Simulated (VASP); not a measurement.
# ZnO in VASP: further runs

Runs on ZnO. Level: LDA. Tasks: single point.

Program: VASP 6.6.1. These are calculated values, not measurements. Logs are shortened: lines on timing, memory, paths and dates and some standing lists are left out, and cuts for length are marked.

## (1) The cell of the first run

The cell holds a slab with vacuum, 2 atoms: a = 3.201 Å, b = 3.201 Å, c = 28.000 Å, α = 90.00°, β = 90.00°, γ = 120.00°.

## (2) Single point, LDA

INCAR reads:

```
SYSTEM = ZnO
PREC = Accurate
ENCUT = 520
EDIFF = 1E-6
ISMEAR = 0
SIGMA = 0.02
LREAL = .FALSE.
LASPH = .TRUE.
NELM = 120
ALGO = Normal
ISIF = 2
LWAVE = .FALSE.
LCHARG = .FALSE.
LDIPOL = .TRUE.
IDIPOL = 3
DIPOL = 0.5 0.5 0.500
NBANDS = 16
GGA_COMPAT = .FALSE.
NELMDL = -8
```

KPOINTS reads:

```
regular mesh
0
G
  12 12 1
  0 0 0
```

POSCAR reads:

```
ZnO
1.0
    3.2010000000      0.0000000000      0.0000000000
   -1.6005000000      2.7721473175      0.0000000000
    0.0000000000      0.0000000000     28.0000000000
Zn O
1 1
Direct
    0.3333333333      0.6666666667      0.5127500000
    0.6666666667      0.3333333333      0.4872500000
```

Potentials or basis: VASP PAW LDA potentials, release 64 (Zn, O).

On the command line:

```console
$ cat potpaw_LDA.64/Zn/POTCAR potpaw_LDA.64/O/POTCAR > POTCAR
$ mpirun -np 1 vasp_std > vasp.out
```

OUTCAR:

```text
SYSTEM = ZnO
   PREC = Accurate
   ENCUT = 520
   EDIFF = 1E-6
   ISMEAR = 0
   LREAL = .FALSE.
   LASPH = .TRUE.
   NELM = 120
   ISIF = 2
   NELMDL = -8

 ion  position               nearest neighbor table
   1  0.333  0.667  0.513-   2 1.98   2 1.98   2 1.98
   2  0.667  0.333  0.487-   1 1.98   1 1.98   1 1.98

  LATTYP: Found a hexagonal cell.
 ALAT       =     3.2010000000
 C/A-ratio  =     8.7472664792

  Lattice vectors:

 A1 = (   3.2010000000,   0.0000000000,   0.0000000000)
 A2 = (  -1.6005000000,   2.7721473175,   0.0000000000)
 A3 = (   0.0000000000,   0.0000000000,  28.0000000000)

Analysis of symmetry for initial positions (statically):
=====================================================================
 Subroutine PRICEL returns:
 Original cell was already a primitive cell.

 Routine SETGRP: Setting up the symmetry group for a
 hexagonal supercell.

 Subroutine GETGRP returns: Found  6 space group operations
 (whereof  6 operations were pure point group operations)
 out of a pool of 24 trial point group operations.

The static configuration has the point symmetry C_3v.

Analysis of symmetry for dynamics (positions and initial velocities):
=====================================================================
 Subroutine PRICEL returns:
 Original cell was already a primitive cell.

 Routine SETGRP: Setting up the symmetry group for a
 hexagonal supercell.

 Subroutine GETGRP returns: Found  6 space group operations
 (whereof  6 operations were pure point group operations)
 out of a pool of 24 trial point group operations.

The dynamic configuration has the point symmetry C_3v.

 Subroutine INISYM returns: Found  6 space group operations
 (whereof  6 operations are pure point group operations),
 and found     1 'primitive' translations

----------------------------------------------------------------------------------------

                                     Primitive cell

  volume of cell :     248.4620

  direct lattice vectors                    reciprocal lattice vectors
     3.201000000  0.000000000  0.000000000     0.312402374  0.180365595  0.000000000
    -1.600500000  2.772147317  0.000000000     0.000000000  0.360731190  0.000000000
     0.000000000  0.000000000 28.000000000     0.000000000  0.000000000  0.035714286

  length of vectors
     3.201000000  3.201000000 28.000000000     0.360731190  0.360731190  0.035714286

  position of ions in fractional coordinates (direct lattice)
     0.333333333  0.666666667  0.512750000
     0.666666667  0.333333333  0.487250000

  ion indices of the primitive-cell ions
   primitive index   ion index
                 1           1
                 2           2

----------------------------------------------------------------------------------------

 KPOINTS: regular mesh

Automatic generation of k-mesh.
 Grid dimensions read from file:
 generate k-points for:   12   12    1

 Generating k-lattice:

  Cartesian coordinates                     Fractional coordinates (reciprocal lattice)
     0.026033531  0.015030466  0.000000000     0.083333333  0.000000000  0.000000000
     0.000000000  0.030060932  0.000000000     0.000000000  0.083333333  0.000000000
     0.000000000  0.000000000  0.035714286     0.000000000  0.000000000  1.000000000

  Length of vectors
     0.030060932  0.030060932  0.035714286

  Shift w.r.t. Gamma in fractional coordinates (k-lattice)
     0.000000000  0.000000000  0.000000000

 Subroutine IBZKPT returns following result:
 ===========================================

 Found     19 irreducible k-points:

 Following reciprocal coordinates:
            Coordinates               Weight
  0.000000  0.000000  0.000000      1.000000
  0.083333 -0.000000  0.000000      6.000000
  0.166667  0.000000  0.000000      6.000000
  0.250000 -0.000000  0.000000      6.000000
  0.333333 -0.000000  0.000000      6.000000
  0.416667  0.000000  0.000000      6.000000
[... 11 lines left out ...]
  0.333333  0.250000  0.000000     12.000000
  0.333333  0.333333  0.000000      2.000000
   k-points           NKPTS =     19   k-points in BZ     NKDIM =     19   number of bands    NBANDS=     16
   number of dos      NEDOS =    301   number of ions     NIONS =      2
   total plane-waves  NPLWV = 120960
   dimension x,y,z NGX =    24 NGY =   24 NGZ =  210
   dimension x,y,z NGXF=    48 NGYF=   48 NGZF=  420
   ions per type =               1   1
   NGX,Y,Z   is equivalent  to a cutoff of  12.46, 12.46, 12.47 a.u.
   NGXF,Y,Z  is equivalent  to a cutoff of  24.93, 24.93, 24.94 a.u.
 SYSTEM =  ZnO
   PREC   = accura    normal or accurate (medium, high low for compatibility)
   ISTART =      0    job   : 0-new  1-cont  2-samecut
   ICHARG =      2    charge: 1-file 2-atom 10-const
   ISPIN  =      1    spin polarized calculation?
   LNONCOLLINEAR =      F non collinear calculations
   LSORBIT =      F    spin-orbit coupling
   LASPH  =      T    aspherical Exc in radial PAW
   ENCUT  =  520.0 eV  38.22 Ry    6.18 a.u.   5.95  5.95 52.06*2*pi/ulx,y,z
   NELM   =    120;   NELMIN=  2; NELMDL= -8     # of ELM steps
   EDIFF  = 0.1E-05   stopping-criterion for ELM
   LREAL  =      F    real-space projection
   EDIFFG = 0.1E-04   stopping-criterion for IOM
   NSW    =      0    number of steps for IOM
   IBRION =     -1    ionic relax: 0-MD 1-quasi-New 2-CG
   NFREE  =      0    steps in history (QN), initial steepest desc. (CG)
   ISIF   =      2    stress and relaxation
   ISYM   =      2    0-nonsym 1-usesym 2-fastsym
   POTIM  = 0.5000    time-step for ionic-motion
   TEBEG  =    0.0;   TEEND  =   0.0 temperature during run
   PSTRESS=    0.0 pullay stress
   NELECT =      18.0000    total number of electrons
   NUPDOWN=      -1.0000    fix difference up-down
   EMIN   =  10.00;   EMAX   =-10.00  energy-range for DOS
   EFERMI =   0.00;   METHOD = LEGACY
   ISMEAR =     0;   SIGMA  =   0.02  broadening in eV -4-tet -1-fermi 0-gaus
   EFERMI_NEDOS =   21; number of points for ismear=-14 and -15
   IALGO  =     38    algorithm
   IMIX   =      4    mixing-type and parameters
     AMIX     =   0.40;   BMIX     =  1.00
     AMIX_MAG =   1.60;   BMIX_MAG =  1.00
  volume/ion in A,a.u.               =     124.23       838.35
  Fermi-wavevector in a.u.,A,eV,Ry     =   0.682463  1.289668  6.336988  0.465755
  Thomas-Fermi vector in A             =   1.761544
   LORBIT       =      0    0 simple, 1 ext, 2 COOP (PROOUT), +10 PAW based schemes
   GGA     = CA    functional components
   LHFCALC =     F    Hartree Fock is set to
   AEXX    =    0.0000 exact exchange contribution
   IVDW    =     0    specifies the selected vdW correction
   LEPSILON=     F    determine dielectric tensor
   LRPA    =     F    only Hartree local field effects (RPA)
 non-spin polarized calculation
 Gauss-broadening in eV      SIGMA  =   0.02
  energy-cutoff  :      520.00
  volume of cell :      248.46
 maximum number of plane-waves:      6756
 NGX is ok and might be reduce to    24
   NGX = 11   NGY = 11   NGZ =105

 number of electron      18.0000002 magnetization

 dipolmoment           0.000000      0.000000     -0.194541 electrons x Angstroem

 Free energy of the ion-electron system (eV)
  ---------------------------------------------------
  ext. energy  EPLUGINS =         0.00000000
  ---------------------------------------------------
  free energy    TOTEN  =        -8.87585880 eV

  energy without entropy =       -8.87585880  energy(sigma->0) =       -8.87585880

 E-fermi :  -5.2370     XC(G=0):  -1.6215

 val. band max:       -5.3793023647   @ k =   0.0000   0.0000   0.0000
 cond. band min:      -4.4254121897   @ k =   0.0000   0.0000   0.0000
 fundamental gap:      0.9538901750
 Fermi energy:        -5.2370181195

 k-point     1 :       0.0000    0.0000    0.0000
  band No.  band energies     occupation
      1     -22.0336      2.00000
      2     -11.1672      2.00000
      3     -11.1672      2.00000
      4     -10.8368      2.00000
      5     -10.3872      2.00000
      6     -10.3872      2.00000
[... 8 lines left out ...]
     15       1.8746      0.00000
     16       2.5401      0.00000

 k-point     2 :       0.0833   -0.0000    0.0000
  band No.  band energies     occupation
      1     -22.0015      2.00000
      2     -11.1850      2.00000
      3     -11.1418      2.00000
      4     -10.8116      2.00000
      5     -10.4035      2.00000
      6     -10.3860      2.00000
[... 8 lines left out ...]
     15       2.0033      0.00000
     16       2.6759      0.00000

 k-point     3 :       0.1667    0.0000    0.0000
  band No.  band energies     occupation
      1     -21.9128      2.00000
      2     -11.2126      2.00000
      3     -11.0738      2.00000
      4     -10.7525      2.00000
      5     -10.4389      2.00000
      6     -10.3782      2.00000
[... 8 lines left out ...]
     15       2.3717      0.00000
     16       3.0832      0.00000

 k-point     4 :       0.2500   -0.0000    0.0000
  band No.  band energies     occupation
      1     -21.7892      2.00000
      2     -11.2115      2.00000
      3     -10.9870      2.00000
      4     -10.6782      2.00000
      5     -10.4639      2.00000
      6     -10.3520      2.00000
[... 8 lines left out ...]
     15       2.8570      0.00000
     16       3.7555      0.00000
[... 229 lines left out ...]
 k-point    17 :       0.2500    0.2500    0.0000
  band No.  band energies     occupation
      1     -21.5368      2.00000
      2     -11.0052      2.00000
      3     -10.7930      2.00000
      4     -10.6135      2.00000
      5     -10.3972      2.00000
      6     -10.1442      2.00000
[... 8 lines left out ...]
     15       3.6817      0.00000
     16       4.5063      0.00000

 k-point    18 :       0.3333    0.2500    0.0000
  band No.  band energies     occupation
      1     -21.4903      2.00000
      2     -11.0113      2.00000
      3     -10.7024      2.00000
      4     -10.5407      2.00000
      5     -10.3635      2.00000
      6     -10.0245      2.00000
[... 8 lines left out ...]
     15       4.8026      0.00000
     16       5.1374      0.00000

 k-point    19 :       0.3333    0.3333    0.0000
  band No.  band energies     occupation
      1     -21.4737      2.00000
      2     -11.0137      2.00000
      3     -10.6257      2.00000
      4     -10.5473      2.00000
      5     -10.3649      2.00000
      6      -9.9477      2.00000
[... 8 lines left out ...]
     15       5.2344      0.00000
     16       5.3168      0.00000

------------------------ aborting loop because EDIFF is reached ----------------------------------------

 vacuum level on the upper side and lower side of the slab       (xc-potential included)        -1.953         1.938

  FORCE on cell =-STRESS in cart. coord.  units (eV):
  Direction    XX          YY          ZZ          XY          YZ          ZX
  --------------------------------------------------------------------------------------
  -------------------------------------------------------------------------------------
  Total       -2.3036656     -2.3036656     -2.1940151     -0.0000000      0.0000000     -0.0000000
  in kB      -14.8549093    -14.8549093    -14.1478411     -0.0000000      0.0000000     -0.0000000
  external PRESSURE =     -14.6192199 kB  Pullay stress =       0.0000000 kB

 VOLUME and BASIS-vectors are now :
 -----------------------------------------------------------------------------
  energy-cutoff  :      520.00
  volume of cell :      248.46
      direct lattice vectors                 reciprocal lattice vectors
     3.201000000  0.000000000  0.000000000     0.312402374  0.180365595  0.000000000
    -1.600500000  2.772147317  0.000000000     0.000000000  0.360731190  0.000000000
     0.000000000  0.000000000 28.000000000     0.000000000  0.000000000  0.035714286

 POSITION                                       TOTAL-FORCE (eV/Angst)
 -----------------------------------------------------------------------------------
     -0.00000      1.84810     14.35700        -0.000000      0.000000     -3.062804
      1.60050      0.92405     13.64300         0.000000     -0.000000      3.062804
 -----------------------------------------------------------------------------------
    total drift:                                0.000000     -0.000001     -0.000796

  FREE ENERGIE OF THE ION-ELECTRON SYSTEM (eV)
  ---------------------------------------------------
  free  energy   TOTEN  =        -8.8758588030 eV

  energy  without entropy=       -8.8758588030  energy(sigma->0) =       -8.87585880

 vacuum level on the upper side and lower side of the slab        -1.348         2.619
```

Run time: 1.8 min. Hardware: 1 thread of Intel Xeon 8481C, shared host; peak memory 0.3 GiB.

Results:

```yaml
Free_energy: -8.8759 eV
Largest_force: 3.063 eV/Å
Band_gap_on_the_k_mesh: 0.95 eV
```

Forces in eV/Å, atoms in the order of the input:
```
Zn   0.000  0.000 -3.063
O    0.000  0.000  3.063
```

## (3) Single point, LDA

This run uses another cell than the first one.

INCAR reads:

```
  PREC = Accurate
  ENCUT = 520
  EDIFF = 1E-6
  ISMEAR = 0
  SIGMA = 0.02
  LREAL = F
  LASPH = T
  NELM = 120
  ALGO = Normal
  ISIF = 2
  LWAVE = F
  LCHARG = F
  LDIPOL = T
  IDIPOL = 3
  DIPOL = 0.5 0.5 0.500
  NBANDS = 16
  GGA_COMPAT = F
  NELMDL = -8
```

KPOINTS reads:

```
regular mesh
0
Gamma
  12 12 1
```

POSCAR reads:

```
ZnO
1.0
    3.2840000000      0.0000000000      0.0000000000
   -1.6420000000      2.8440274260      0.0000000000
    0.0000000000      0.0000000000     28.0000000000
Zn O
1 1
Direct
    0.3333333333      0.6666666667      0.5051071429
    0.6666666667      0.3333333333      0.4948928571
```

Potentials or basis: VASP PAW LDA potentials, release 64 (Zn, O).

On the command line:

```console
$ cat potpaw_LDA.64/Zn/POTCAR potpaw_LDA.64/O/POTCAR > POTCAR
$ mpirun -np 1 vasp_std > vasp.out
```

It took 3 min on 1 thread of Intel Xeon 8481C, shared host; peak memory 0.3 GiB.

The run converged. Its results:

```yaml
Free_energy: -9.6466 eV
Largest_force: 1.138 eV/Å
Band_gap_on_the_k_mesh: 1.56 eV
```

Forces on the atoms (eV/Å):
```
Zn   0.000  0.000 -1.138
O    0.000  0.000  1.138
```

Levels at points of the mesh, in eV from the valence-band top:
```
           k point  band 6  band 7  band 8  band 9  band 10  band 11  band 12  band 13
(0.00, 0.00, 0.00)   -4.79   -2.42    0.00    0.00     1.56     4.55     5.16     5.77
(0.50, 0.00, 0.00)   -4.62   -3.82   -1.66   -0.87     5.06     6.34     8.29     9.28
```
